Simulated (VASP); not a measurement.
# BP in VASP: settings compared, part 2 of 2

VASP 6.6.1. Earlier steps stand in the parts before.

## (3) Single point, PBE (shear xy strain -2.0%)

The input, INCAR:

```
SYSTEM = BP
PREC = Accurate
ENCUT = 520
EDIFF = 1E-6
ISMEAR = -1
SIGMA = 0.02
LREAL = .False.
LASPH = .True.
NELM = 60
ALGO = Normal
ISIF = 2
LWAVE = .False.
LCHARG = .True.
GGA = PE
LELF = .True.
LVHAR = .True.
NBANDS = 11
```

The input, KPOINTS:

```
regular mesh
0
Gamma
  10 10 10
  0 0 0
```

The input, POSCAR:

```
BP
1.0
   -0.0226831568      2.2683156780      2.2683156780
    2.2683156780     -0.0226831568      2.2683156780
    2.2456325213      2.2456325213      0.0000000000
B P
1 1
Direct
   -0.0007706352     -0.0007706352      0.0007706352
    0.2507706352      0.2507706352      0.2492293648
```

Potentials or basis: VASP PAW PBE potentials, release 64 (B, P).

Started as:

```bash
cat potpaw_PBE.64/B/POTCAR potpaw_PBE.64/P/POTCAR > POTCAR
mpirun -np 1 vasp_std > vasp.out
```

OUTCAR:

```text
SYSTEM = BP
   PREC = Accurate
   ENCUT = 520
   EDIFF = 1E-6
   ISMEAR = -1
   LREAL = .False.
   LASPH = .True.
   NELM = 60
   ISIF = 2
   GGA = PE

 ion  position               nearest neighbor table
   1  0.999  0.999  0.001-   2 1.96   2 1.96   2 1.97   2 1.97
   2  0.251  0.251  0.249-   1 1.96   1 1.96   1 1.97   1 1.97

  LATTYP: Found a body centered orthorhombic cell.
 ALAT       =     3.1758039677
 B/A-ratio  =     1.0202020202
 C/A-ratio  =     1.4284985478

[... 522 lines left out ...]
 [... further k-points ...]

------------------------ aborting loop because EDIFF is reached ----------------------------------------

  FORCE on cell =-STRESS in cart. coord.  units (eV):
  Direction    XX          YY          ZZ          XY          YZ          ZX
  --------------------------------------------------------------------------------------
  -------------------------------------------------------------------------------------
  Total        0.1640614      0.1640614      0.1521977      0.5523004     -0.0000000     -0.0000000
  in kB       11.2621169     11.2621169     10.4477237     37.9130640     -0.0000000     -0.0000000
  external PRESSURE =      10.9906525 kB  Pullay stress =       0.0000000 kB

 VOLUME and BASIS-vectors are now :
 -----------------------------------------------------------------------------
  energy-cutoff  :      520.00
  volume of cell :       23.34
      direct lattice vectors                 reciprocal lattice vectors
    -0.022683157  2.268315678  2.268315678    -0.218245419  0.218245419  0.220427873
     2.268315678 -0.022683157  2.268315678     0.218245419 -0.218245419  0.220427873
     2.245632521  2.245632521  0.000000000     0.222654417  0.222654417 -0.220427873

 POSITION                                       TOTAL-FORCE (eV/Angst)
 -----------------------------------------------------------------------------------
      2.24563      2.24563      4.53314         0.000000      0.000000     -0.013350
      1.12282      1.12282      1.13765        -0.000000     -0.000000      0.013350
 -----------------------------------------------------------------------------------
    total drift:                               -0.000000     -0.000000      0.000022

  FREE ENERGIE OF THE ION-ELECTRON SYSTEM (eV)
  ---------------------------------------------------
  free  energy   TOTEN  =       -12.9248579294 eV

  energy  without entropy=      -12.9248579294  energy(sigma->0) =      -12.92485793
```

It took 18 s on 1 thread of Intel Xeon Platinum 8488C (Sapphire Rapids), shared host; peak memory 0.16 GiB.

Results:

- Free energy: -12.9249 eV
- Pressure: 1.1 GPa
- Largest force: 0.013 eV/Å
- Band gap on the k mesh: 1.12 eV (least direct gap 3.15 eV)

Forces in eV/Å, atoms in the order of the input:
```
B    0.000  0.000 -0.013
P    0.000  0.000  0.013
```

Stress tensor (GPa, compression positive):
```
1.13 3.79 0.00
3.79 1.13 0.00
0.00 0.00 1.04
```

Caveat: the cell differs from its parent crystal (shear xy strain -2.0%). A k mesh can miss the band edges.

## (4) Single point, r2SCAN (strain along [111] +5.0%)

The input, POSCAR:

```
BP
1.0
    0.0756105226      2.3439262006      2.3439262006
    2.3439262006      0.0756105226      2.3439262006
    2.3439262006      2.3439262006      0.0756105226
B P
1 1
Direct
    0.0007084724      0.0007084724      0.0007084724
    0.2492915276      0.2492915276      0.2492915276
```

The input, INCAR.step1:

```
PREC = Accurate
ENCUT = 520
ISMEAR = 0
SIGMA = 0.01
LREAL = False
LASPH = True
NELM = 60
NBANDS = 11
GGA = PE
ALGO = Normal
EDIFF = 1E-4
LWAVE = True
LCHARG = False
```

The input, INCAR.step2:

```
PREC = Accurate
ENCUT = 520
EDIFF = 1E-6
ISMEAR = 0
SIGMA = 0.01
LREAL = False
LASPH = True
NELM = 60
ALGO = Normal
ISIF = 2
LWAVE = False
LCHARG = True
METAGGA = R2SCAN
LMIXTAU = True
LELF = True
LVHAR = True
NBANDS = 11
ISTART = 1
```

The input, KPOINTS:

```
regular mesh
0
Gamma
  10 10 10
```

Started as:

```bash
cat potpaw_PBE.64/B/POTCAR potpaw_PBE.64/P/POTCAR > POTCAR
cp INCAR.step1 INCAR
mpirun -np 1 vasp_std > vasp.out
cp INCAR.step2 INCAR
mpirun -np 1 vasp_std > vasp.out
```

It took 96 s on 1 thread of Intel Xeon Platinum 8488C (Sapphire Rapids), shared host; peak memory 0.18 GiB.

The run converged. Its results:

* Free energy: -17.2368 eV
* Pressure: -7.7 GPa
* Largest force: 0.006 eV/Å
* Band gap on the k mesh: 1.33 eV (least direct gap 2.76 eV)

Forces in eV/Å, atoms in the order of the input:
```
B   -0.003 -0.003 -0.003
P    0.003  0.003  0.003
```

Stress tensor (GPa, compression positive):
```
-7.65 -5.76 -5.76
-5.76 -7.65 -5.76
-5.76 -5.76 -7.65
```

Levels at points of the mesh, in eV from the valence-band top:
```csv
k point,band 2,band 3,band 4,band 5,band 6,band 7
"(0.00, 0.00, 0.00)",-0.33,0.00,0.00,2.76,3.77,3.77
"(0.50, 0.00, 0.00)",-9.26,-2.04,-1.98,3.43,4.62,5.10
"(0.50, 0.50, 0.00)",-8.98,-4.50,-4.02,1.33,2.06,12.29
"(0.50, 0.50, 0.50)",-9.25,-1.57,-1.57,4.43,5.14,5.14
```

Caveat: the cell differs from its parent crystal (strain along [111] +5.0%); the cell stands under tension; the PAW data sets were made with another functional, which shifts forces and pressure a little. A k mesh can miss the band edges.

## (5) Single point, r2SCAN (epitaxial 111 strain +5.0%)

The input, POSCAR:

```
BP
1.0
   -0.0874149876      2.2943164744      2.2943164744
    2.2943164744     -0.0874149876      2.2943164744
    2.2943164744      2.2943164744     -0.0874149876
B P
1 1
Direct
   -0.0011357198     -0.0011357198     -0.0011357198
    0.2511357198      0.2511357198      0.2511357198
```

The input, INCAR.step1:

```
PREC     = Accurate       # precision mode
ENCUT    = 520            # plane-wave cutoff, eV
ISMEAR   = 0              # smearing method
SIGMA    = 0.01           # smearing width, eV
LREAL    = False          # projectors in reciprocal space
LASPH    = True           # aspherical terms in the spheres
NELM     = 80             # most SCF steps
NBANDS   = 11             # bands
GGA      = PE             # functional
ALGO     = Normal         # electronic algorithm
EDIFF    = 1E-4           # SCF threshold, eV
LWAVE    = True           # write WAVECAR
LCHARG   = False          # write CHGCAR
```

The input, INCAR.step2:

```
PREC     = Accurate       # precision mode
ENCUT    = 520            # plane-wave cutoff, eV
EDIFF    = 1E-6           # SCF threshold, eV
ISMEAR   = 0              # smearing method
SIGMA    = 0.01           # smearing width, eV
LREAL    = False          # projectors in reciprocal space
LASPH    = True           # aspherical terms in the spheres
NELM     = 80             # most SCF steps
ALGO     = Normal         # electronic algorithm
ISIF     = 2              # what is computed and relaxed
LWAVE    = False          # write WAVECAR
LCHARG   = False          # write CHGCAR
METAGGA  = R2SCAN         # meta-GGA
LMIXTAU  = True         
NBANDS   = 11             # bands
ISTART   = 1
```

The input, KPOINTS:

```
Automatic mesh
0
Gamma
  10 10 10
```

Started as:

```bash
cat potpaw_PBE.64/B/POTCAR potpaw_PBE.64/P/POTCAR > POTCAR
cp INCAR.step1 INCAR
mpirun -np 1 vasp_std > vasp.out
cp INCAR.step2 INCAR
mpirun -np 1 vasp_std > vasp.out
```

Run time: 45 s. Hardware: 1 thread of Intel Xeon Platinum 8488C (Sapphire Rapids), shared host; peak memory 0.15 GiB.

Results (log left out):

| Quantity | Value |
| --- | --- |
| Free energy | -17.1560 eV |
| Pressure | -12.8 GPa |
| Largest force | 0.004 eV/Å |
| Band gap on the k mesh | 1.27 eV (least direct gap 3.05 eV) |

Forces on the atoms (eV/Å):
```
B    0.002  0.002  0.002
P   -0.002 -0.002 -0.002
```

Stress tensor (GPa, compression positive):
```
-12.83   6.21   6.21
  6.21 -12.83   6.21
  6.21   6.21 -12.83
```

Levels at points of the mesh, in eV from the valence-band top:
| k point | band 1 | band 2 | band 3 | band 4 | band 5 | band 6 | band 7 | band 8 |
| --- | --- | --- | --- | --- | --- | --- | --- | --- |
| (0.00, 0.00, 0.00) | -15.64 | -0.26 | -0.26 | 0.00 | 3.05 | 3.05 | 3.73 | 6.76 |
| (0.50, 0.00, 0.00) | -12.63 | -9.04 | -1.81 | -1.75 | 3.62 | 4.61 | 5.28 | 10.53 |
| (0.50, 0.50, 0.00) | -10.95 | -8.82 | -4.46 | -3.87 | 1.27 | 2.10 | 11.71 | 12.09 |
| (0.50, 0.50, 0.50) | -12.01 | -9.02 | -2.28 | -2.28 | 2.66 | 4.52 | 4.52 | 9.97 |

Caveat: the cell differs from its parent crystal (epitaxial 111 strain +5.0%); the cell stands under tension; the PAW data sets were made with another functional, which shifts forces and pressure a little. A k mesh can miss the band edges.

## (6) Single point, r2SCAN (shear xy strain -2.0%)

The input, POSCAR:

```
BP
1.0
   -0.0226831568      2.2683156780      2.2683156780
    2.2683156780     -0.0226831568      2.2683156780
    2.2456325213      2.2456325213      0.0000000000
B P
1 1
Direct
   -0.0007706352     -0.0007706352      0.0007706352
    0.2507706352      0.2507706352      0.2492293648
```

The input, INCAR.step1:

```
PREC = Accurate ; ENCUT = 520
ISMEAR = 0 ; SIGMA = 0.01
LREAL = F ; LASPH = T
NELM = 60 ; NBANDS = 11
GGA = PE ; ALGO = Normal
EDIFF = 1E-4 ; LWAVE = T
LCHARG = F
```

The input, INCAR.step2:

```
PREC = Accurate ; ENCUT = 520
EDIFF = 1E-6 ; ISMEAR = 0
SIGMA = 0.01 ; LREAL = F
LASPH = T ; NELM = 60
ALGO = Normal ; ISIF = 2
LWAVE = F ; LCHARG = F
METAGGA = R2SCAN ; LMIXTAU = T
NBANDS = 11 ; ISTART = 1
```

KPOINTS is that of step 5.

Potentials or basis: VASP PAW PBE potentials, release 64 (B, P).

Started as:

```bash
cat potpaw_PBE.64/B/POTCAR potpaw_PBE.64/P/POTCAR > POTCAR
cp INCAR.step1 INCAR
mpirun -np 1 vasp_std > vasp.out
cp INCAR.step2 INCAR
mpirun -np 1 vasp_std > vasp.out
```

Wall time 61 s (1 thread of Intel Xeon Platinum 8488C (Sapphire Rapids), shared host); peak memory 0.16 GiB.

The run converged. Its results:

* Free energy: -17.3056 eV
* Pressure: -0.5 GPa
* Band gap on the k mesh: 1.32 eV (least direct gap 3.38 eV)

Stress tensor (GPa, compression positive):
```
-0.44  3.96  0.00
 3.96 -0.44  0.00
 0.00  0.00 -0.53
```

Levels at points of the mesh, in eV from the valence-band top:
```tsv
k point	band 2	band 3	band 4	band 5	band 6	band 7
(0.00, 0.00, 0.00)	-0.17	-0.09	0.00	3.38	3.54	3.73
(0.50, 0.00, 0.00)	-9.60	-1.90	-1.85	4.19	4.94	5.08
(0.50, 0.50, 0.00)	-9.22	-4.60	-4.26	1.35	1.93	12.90
(0.00, 0.00, 0.50)	-9.59	-2.05	-2.01	3.90	4.81	4.97
(0.50, 0.00, 0.50)	-9.22	-4.43	-4.43	1.45	1.82	12.95
```

Caveat: the cell differs from its parent crystal (shear xy strain -2.0%); the PAW data sets were made with another functional, which shifts forces and pressure a little.

## (7) Overview

```tsv
level	cell	smearing	gap on the mesh (eV)	pressure (GPa)	largest force (eV/Å)
r2SCAN	a = 3.176, b = 3.176, c = 3.208 Å, angles 59.7, 59.7, 60.7°, 2 atoms, uniaxial z strain -2.0%	gaussian 0.01 eV	1.10	3.0	-
PBE	a = 3.208, b = 3.208, c = 3.176 Å, angles 60.3, 60.3, 60.7°, 2 atoms, shear xy strain -2.0%	fermi-dirac 0.02 eV	1.12	1.1	0.01
r2SCAN	a = 3.316 Å, angles 57.9°, 2 atoms, strain along [111] +5.0%	gaussian 0.01 eV	1.33	-7.7	0.01
r2SCAN	a = 3.246 Å, angles 62.5°, 2 atoms, epitaxial 111 strain +5.0%	gaussian 0.01 eV	1.27	-12.8	-
r2SCAN	a = 3.208, b = 3.208, c = 3.176 Å, angles 60.3, 60.3, 60.7°, 2 atoms, shear xy strain -2.0%	gaussian 0.01 eV	1.32	-0.5	-
```

Alike in all rows: task single point; potentials or basis VASP PAW PBE potentials, release 64 (B, P); no spin polarisation; k mesh 10 × 10 × 10; cutoff (eV) 520.

Caveats: the PAW data sets were made with another functional, which shifts forces and pressure a little (at least some runs); the cell stands under tension (at least some runs); the stress differs along the axes, from 1 to 7 GPa (at least some runs).

Total energies depend on the potentials used, so only differences within one code and one set of settings carry meaning.
